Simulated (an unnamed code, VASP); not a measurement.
## Li3Se2 in VASP and in the unnamed code

```xyz
5
Lattice="1.9274 1.1128 7.9866 -1.9274 1.1128 7.9866 0.0000 -2.2256 7.9866" Properties=species:S:1:pos:R:3 pbc="T T T"
Li    0.0000    0.0000    0.0000
Li    0.0000    0.0000    5.2575
Li    0.0000    0.0000   18.7022
Se    0.0000    0.0000    9.7077
Se    0.0000    0.0000   14.2521
```

Alike in both runs: functional PBE; k mesh 6 × 6 × 6; occupations gaussian, width 0.1 eV; no spin polarisation.

The unnamed code relaxed the structure, and its values are those at the end. VASP's run is a single point on that final structure, the one shown.

|  | VASP | unnamed code |
| --- | --- | --- |
| version | VASP 6.6.1 | unnamed code |
| potentials or method | VASP PAW PBE potentials, release 64 (Li_sv, Se) | scalar-relativistic, plane waves, PAW |
| plane-wave cutoff (eV) | 520 | 420 |
| valence electrons in the cell | 21 | 41 |

|  | VASP | unnamed code | unnamed code less VASP |
| --- | --- | --- | --- |
| gap on the k mesh at the Fermi level (eV) | none | none | - |
| rms of the force components (eV/Å) | 0.003 | 0.002 | -0.0013 |

A gap of «none» marks a metal or a gap that the smearing closes. The functional is the same, so the differences come from potentials, cutoffs and numerics. VASP's potentials hold 21 valence electrons a cell and the unnamed code's 41, so a difference there can come from the potentials and not from the codes.

Noted on VASP's run: the cutoff is under 1.25 times that of the potentials, so the pressure is a little rough.

How long it took:

|  | VASP | unnamed code |
| --- | --- | --- |
| wall time | not given | 23 s |
| run on | 1 core | 1 thread |
| processor | Intel Xeon 8259CL | Intel Xeon Platinum 8488C (Sapphire Rapids) |
| launch command | `mpirun -np 1 vasp_std > vasp.out` | `dft run input.yaml --threads 1 --pin off --max-ram 2560MiB --backend cpu --events-out ev --progress --plain --runs-dir out` |

Each time is that of a single run on a shared host, so it is rough. The unnamed code's time covers its whole relaxation, of 6 steps. The unnamed code was a development build.
